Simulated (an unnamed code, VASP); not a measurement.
**RbCaPdC6N6 in VASP and in the unnamed code**

```xyz
15
Lattice="0.0000 5.3180 5.3180 5.3180 0.0000 5.3180 5.3180 5.3180 0.0000" Properties=species:S:1:pos:R:3 pbc="T T T"
Rb    7.9770    7.9770    7.9770
Ca    5.3180    5.3180    5.3180
Pd    0.0000    0.0000    0.0000
C     1.9380    5.3180    5.3180
C     5.3180    5.3180    1.9380
C     5.3180    8.6980    5.3180
C     8.6980    5.3180    5.3180
C     5.3180    5.3180    8.6980
C     5.3180    1.9380    5.3180
N     3.1080    5.3180    5.3180
N     5.3180    5.3180    3.1080
N     5.3180    7.5280    5.3180
N     7.5280    5.3180    5.3180
N     5.3180    5.3180    7.5280
N     5.3180    3.1080    5.3180
```

Alike in both runs: task single point; functional PBE; k mesh 4 × 4 × 4; occupations gaussian, width 0.1 eV; no spin polarisation.

```csv
,VASP,unnamed code
version,VASP 6.6.1,unnamed code
potentials or method,"VASP PAW PBE potentials, release 64 (Rb_sv, Ca_sv, Pd_sv_GW, C, N)","scalar-relativistic, plane waves, PAW"
plane-wave cutoff (eV),700,420
valence electrons in the cell,91,91
```

```tsv
	VASP	unnamed code	unnamed code less VASP
gap on the k mesh at the Fermi level (eV)	none	none	-
pressure (GPa)	11.4	11.1	-0.36
rms of the force components (eV/Å)	1.167	1.346	+0.1794
```

Atom by atom the forces differ by 0.182 eV/Å (rms over components). A gap of «none» marks a metal or a gap that the smearing closes. The functional is the same, so the differences come from potentials, cutoffs and numerics.

Noted on VASP's run: the standard files for N, O and F lose accuracy on very short bonds.

How long it took:

- unnamed code: 11 s of wall time on 1 thread of an Intel Xeon Platinum 8488C (Sapphire Rapids), started by `dft run input.yaml --threads 1 --pin off --max-ram 2560MiB --backend cpu --events-out ev --progress --plain --runs-dir out`.

Each time is that of a single run on a shared host, so it is rough. A run may also have computed things that aren't shown. The unnamed code was a development build. These times show the scale of the cost.
